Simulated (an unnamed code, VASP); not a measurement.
TlBr: VASP beside the unnamed code

The input POSCAR:

```
TlBr
1.0
    3.9498721000      0.0000000000      0.0000000000
    0.0000000000      3.9498721000      0.0000000000
    0.0000000000      0.0000000000      3.9498721000
Tl Br
1 1
Direct
    0.0000000000      0.0000000000      0.0000000000
    0.5000000000      0.5000000000      0.5000000000
```

Contents of INCAR.step1:

```
PREC = Accurate
ENCUT = 550
ISMEAR = 0
SIGMA = 0.02
LREAL = F
LASPH = T
NELM = 120
NBANDS = 17
GGA = PE
ALGO = Normal
EDIFF = 1E-5
LWAVE = T
LCHARG = F
GGA_COMPAT = F
```

Contents of INCAR.step2:

```
PREC = Accurate
ENCUT = 550
EDIFF = 1E-6
ISMEAR = 0
SIGMA = 0.02
LREAL = F
LASPH = T
NELM = 120
ALGO = Normal
ISIF = 2
LWAVE = F
LCHARG = F
METAGGA = R2SCAN
LMIXTAU = T
NBANDS = 17
ISTART = 1
GGA_COMPAT = F
```

File KPOINTS:

```
Automatic mesh
0
Gamma
  8 8 8
```

Input for the unnamed code:

```yaml
crystal:
  lattice:
    - [3.9498721, 0.0, 0.0]
    - [0.0, 3.9498721, 0.0]
    - [0.0, 0.0, 3.9498721]
  atoms:
    - { symbol: Tl, position: [0.0, 0.0, 0.0] }
    - { symbol: Br, position: [0.5, 0.5, 0.5] }
basis:
  ecutwfc: 500
kpoints:
  mp_grid: { grid: [8, 8, 8] }
hamiltonian:
  xc: r2scan
scf:
  occupations: { method: gaussian, width: 0.02 }
output:
  forces: true
  stress: true
  eigenvalues: true
```

Alike in both runs: task single point; functional r2SCAN; k mesh 8 × 8 × 8; occupations gaussian, width 0.02 eV; no spin polarisation.

|  | VASP | unnamed code |
| --- | --- | --- |
| version | VASP 6.6.1 | unnamed code |
| potentials or method | VASP PAW PBE potentials, release 64 (Tl_d, Br) | scalar-relativistic, plane waves, PAW |
| plane-wave cutoff (eV) | 550 | 500 |
| valence electrons in the cell | 20 | 20 |

```csv
,VASP,unnamed code,unnamed code less VASP
gap on the k mesh at the Fermi level (eV),2.24,2.24,-0.006
least direct gap on the mesh (eV),2.24,2.24,-0.006
pressure (GPa),0.9,0.9,+0.03
```

VASP's potentials were made for PBE, not for r2SCAN.

Neither program's run includes spin-orbit coupling.

Time and hardware:

|  | VASP | unnamed code |
| --- | --- | --- |
| wall time | not given | 8.8 s |
| run on | 1 core | 1 thread |
| processor | Intel Xeon 8259CL | not recorded |
| launch command | `mpirun -np 1 vasp_std > vasp.out` | `dft run input.yaml --threads 1 --pin off --max-ram 1331MiB --backend cpu --events-out ev --progress --plain --runs-dir out` |

Each time is that of a single run on a shared host, so it is rough. A run may also have computed things that aren't shown. The unnamed code was a development build.
